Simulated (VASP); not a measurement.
C, 2 atoms in the cell. The cell holds a sheet with vacuum, 2 atoms: a = 2.457 Å, b = 2.457 Å, c = 23.800 Å, α = 90.00°, β = 90.00°, γ = 120.00°. 

- Program: VASP 6.6.1
- Task: single point
- Functional: PBEsol
- Dispersion: D4
- Potentials or basis: VASP PAW PBE potentials, release 64 (C)
- Cutoff: 520 eV
- k mesh: 18 × 18 × 1
- Occupations: gaussian, width 0.03 eV
- Spin: no spin polarisation
- Dipole correction: yes
- Further INCAR settings: ALGO = Normal; EDIFF = 1e-06; NBANDS = 11; NELMDL = -8

Potentials or basis: VASP PAW PBE potentials, release 64 (C).

Run with:

```bash
$ cat potpaw_PBE.64/C/POTCAR > POTCAR
$ mpirun -np 1 vasp_std > vasp.out
```

Hardware: 1 thread of Intel Xeon 8481C (shared host).

Problem. How long does it take, and how much memory?

Solution. It took 2.3 min on 1 thread of Intel Xeon 8481C, with other jobs on the host, peak memory 0.23 GiB. Counts: scf iterations 22, k points 37.
